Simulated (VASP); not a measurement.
Crystal: Te2Se.

```
CELL_PARAMETERS angstrom
5.92177 0.00000 0.00000
0.00000 5.92177 0.00000
0.00000 0.00000 5.92177
ATOMIC_POSITIONS crystal
Te 0.25000 0.25000 0.25000
Te 0.25000 0.75000 0.75000
Te 0.75000 0.75000 0.25000
Te 0.75000 0.25000 0.75000
Se 0.00000 0.00000 0.00000
Se 0.50000 0.50000 0.50000
```

```yaml
Program: VASP 6.6.1
Task: relaxation of cell and atoms
Functional: PBE
Potentials_or_basis: VASP PAW PBE potentials, release 64 (Te, Se)
Cutoff: 500 eV
k_mesh: 4 × 4 × 4
Occupations: gaussian, width 0.1 eV
Spin: no spin polarisation
```

At the start: pressure 6.8 GPa; volume 34.61 Å³/atom.

Problem. Where does the relaxation end?

Solution. Over 3 steps the energy falls by 107.0 meV/atom and the volume is 40.37 Å³/atom (+16.7 %); space group Pn-3m (No. 224, to 0.1 Å) before and after.

The path:
```tsv
step	energy change (eV)	largest force (eV/Å)	pressure (GPa)	volume (Å³)
1	0.0000	0.0000	6.81	207.66
2	-0.5859	0.0000	-1.37	255.11
3	-0.6420	0.0000	0.04	242.25
```

Final structure:
```
Te Se
1.0
     6.23382    0.00000    0.00000
     0.00000    6.23382    0.00000
     0.00000    0.00000    6.23382
Te Se
4 2
Direct
  0.25000 0.25000 0.25000
  0.25000 0.75000 0.75000
  0.75000 0.75000 0.25000
  0.75000 0.25000 0.75000
  0.00000 0.00000 0.00000
  0.50000 0.50000 0.50000
```

Caveat: the volume moved by over 15 % at a fixed basis, so the end points are rough.

Run time: the PBE cell relaxation behind this (6 atoms in its input) took 4.2 min (wall time) on one MPI rank of Intel Xeon (Emerald Rapids). Launch command: `mpirun -np 1 vasp_std > vasp.out`. The host was shared with other jobs.
